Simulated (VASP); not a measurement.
Wanted: the native input for a VASP 6.6.1 run.

```
Task                   : single point
Functional             : LDA
Potentials or basis    : VASP PAW LDA potentials, release 64 (Ti_sv, Zn)
Cutoff                 : 520 eV
k mesh                 : 14 × 14 × 14
Occupations            : fermi-dirac, width 0.05 eV
Spin                   : no spin polarisation
Dipole correction      : no
Further INCAR settings : ALGO = Normal; EDIFF = 1e-06; NBANDS = 25
```

The structure of Ti2Zn lies in POSCAR:

```
Ti2Zn
1.0
   -1.5105126600      1.5105126600      5.2921710000
    1.5105126600     -1.5105126600      5.2921710000
    1.5105126600      1.5105126600     -5.2921710000
Ti Zn
2 1
Direct
    0.6969269790      0.6969269790      0.0500000000
    0.3362600200      0.3362600200      0.0000000000
   -0.0331869990     -0.0331869990     -0.0500000000
```

This cell differs from its parent crystal: shortest bond scaled by 1.1.

One way to write it, as run:

INCAR

```
PREC = Accurate
ENCUT = 520
EDIFF = 1E-6
ISMEAR = -1
SIGMA = 0.05
LREAL = F
LASPH = T
NELM = 60
ALGO = Normal
ISIF = 2
LWAVE = F
LCHARG = F
GGA = CA
NBANDS = 25
```

KPOINTS

```
regular mesh
0
Gamma
  14 14 14
```

Potentials or basis: VASP PAW LDA potentials, release 64 (Ti_sv, Zn).

Run with:

```sh
$ cat potpaw_LDA.64/Ti_sv/POTCAR potpaw_LDA.64/Zn/POTCAR > POTCAR
$ mpirun -np 1 vasp_std > vasp.out
```

Results of the run:

```
Pressure               : -5.4 GPa
Largest force          : 1.029 eV/Å
Band gap on the k mesh : zero (bands 18 and 19 overlap by 0.97 eV)
```

Caveat: the cell differs from its parent crystal (shortest bond scaled by 1.1); the cell stands under tension; forces of over 1 eV/Å act on the atoms, so gaps and moduli don't describe the material at rest.

It took 19 min on 1 thread of Intel(R) Xeon(R) 6975P-C (Granite Rapids), on a shared host, peak memory 0.88 GiB.
